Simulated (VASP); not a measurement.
# GaP: single point with PBE

The system is GaP.

```
CELL_PARAMETERS angstrom
2.75256 2.75256 0.00000
-2.75256 2.75256 0.00000
0.05839 0.05839 5.50512
ATOMIC_POSITIONS crystal
Ga 0.99862 0.00000 0.00002
Ga 0.49862 0.50000 0.50002
P 0.50138 0.00000 0.74998
P 0.00138 0.50000 0.24998
```

This cell differs from its parent crystal: shear of c along a, cell held: +1.5 %, then relaxed in part.

```json
{
  "Program": "VASP 6.6.1",
  "Task": "single point",
  "Functional": "PBE",
  "Potentials or basis": "VASP PAW PBE potentials, release 64 (Ga_d, P)",
  "Cutoff": "520 eV",
  "k mesh": "8 × 8 × 6",
  "Occupations": "gaussian, width 0.02 eV",
  "Spin": "no spin polarisation"
}
```

```yaml
Pressure: 0.0 GPa
Band_gap_on_the_k_mesh: 1.43 eV
```

Stress tensor (GPa, compression positive):
```
 0.02 -0.01 -0.68
-0.01  0.02 -0.68
-0.68 -0.68  0.02
```

Levels at points of the mesh, in eV from the valence-band top:
```csv
k point,band 16,band 17,band 18,band 19,band 20,band 21
"(0.00, 0.00, 0.00)",-0.11,-0.05,0.00,1.52,1.66,1.79
"(0.50, 0.00, 0.00)",-3.31,-1.21,-1.21,3.06,3.06,5.56
"(0.00, 0.50, 0.00)",-3.32,-1.21,-1.21,3.06,3.06,5.53
"(0.50, 0.50, 0.00)",-2.69,-2.57,-2.57,1.62,1.62,1.84
"(0.00, 0.00, 0.50)",-1.66,-1.66,-1.66,2.16,2.16,3.60
"(0.50, 0.00, 0.50)",-1.16,-1.09,-1.06,1.43,1.63,4.61
"(0.00, 0.50, 0.50)",-1.15,-1.10,-1.10,1.53,1.53,4.65
"(0.50, 0.50, 0.50)",-3.49,-3.33,-3.33,4.58,4.58,4.73
```

It took 3.3 min on 1 thread of Intel Xeon 6975P-C (shared host), peak memory 0.35 GiB.

Caveat: the cell differs from its parent crystal (shear of c along a, cell held: +1.5 %, then relaxed in part). A k mesh can miss the band edges.
